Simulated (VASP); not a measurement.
Set up this calculation in VASP 6.6.1, as the native input.

```yaml
Task: single point
Functional: r2SCAN
Potentials_or_basis: VASP PAW PBE potentials, release 64 (O, Se, Ca_sv)
Cutoff: 660 eV
k_mesh: 4 × 4 × 4
Occupations: gaussian, width 0.01 eV
Spin: no spin polarisation
Dipole_correction: no
Further_INCAR_settings: ALGO = Normal; EDIFF = 1e-06; NBANDS = 24
```

The system is Ca2SeO.

```xyz
4
Lattice="1.8846 1.0881 6.2920 -1.8846 1.0881 6.2920 0.0000 -2.1762 6.2920" Properties=species:S:1:pos:R:3 pbc="T T T"
O     1.8846    1.0881    6.2920
Se    0.0000    0.0000    9.4380
Ca    0.0000    0.0000    4.9828
Ca    0.0000    0.0000   13.8933
```

These files were run (other wordings do the same):

POSCAR

```
Ca2SeO
1.0
    1.8846278426      1.0880903924      6.2920270365
   -1.8846278426      1.0880903924      6.2920270365
    0.0000000000     -2.1761807844      6.2920270365
O Se Ca
1 1 2
Direct
    1.0000000000      0.0000000000      0.0000000000
    0.5000000000      0.5000000000      0.5000000000
    0.2639739701      0.2639739701      0.2639739701
    0.7360260299      0.7360260299      0.7360260299
```

INCAR.step1

```
SYSTEM = Ca2SeO
PREC = Accurate ; ENCUT = 660
ISMEAR = 0 ; SIGMA = 0.01
LREAL = .False. ; LASPH = .True.
NELM = 120 ; NBANDS = 24
GGA = PE ; ALGO = Normal
EDIFF = 1E-5 ; LWAVE = .True.
LCHARG = .False. ; GGA_COMPAT = .False.
```

INCAR.step2

```
SYSTEM = Ca2SeO
PREC = Accurate ; ENCUT = 660
EDIFF = 1E-6 ; ISMEAR = 0
SIGMA = 0.01 ; LREAL = .False.
LASPH = .True. ; NELM = 120
ALGO = Normal ; ISIF = 2
LWAVE = .False. ; LCHARG = .True.
METAGGA = R2SCAN ; LMIXTAU = .True.
LELF = .True. ; LVHAR = .True.
NBANDS = 24 ; ISTART = 1
GGA_COMPAT = .False.
```

KPOINTS

```
regular mesh
0
Gamma
  4 4 4
  0 0 0
```

Potentials or basis: VASP PAW PBE potentials, release 64 (O, Se, Ca_sv).

Launch:

```console
$ cat potpaw_PBE.64/O/POTCAR potpaw_PBE.64/Se/POTCAR potpaw_PBE.64/Ca_sv/POTCAR > POTCAR
$ cp INCAR.step1 INCAR
$ mpirun -np 1 vasp_std > vasp.out
$ cp INCAR.step2 INCAR
$ mpirun -np 1 vasp_std > vasp.out
```

It gave:

```yaml
Pressure: 0.5 GPa
Largest_force: 0.016 eV/Å
Band_gap_on_the_k_mesh: 2.09 eV (least direct gap 2.75 eV)
```

Caveat: the k points lie up to 0.49 Å⁻¹ apart; the PAW data sets were made with another functional, which shifts forces and pressure a little.

Run time: 6.8 min on 1 thread of Intel(R) Xeon(R) Processor (Emerald Rapids), on a shared host, peak memory 0.48 GiB.
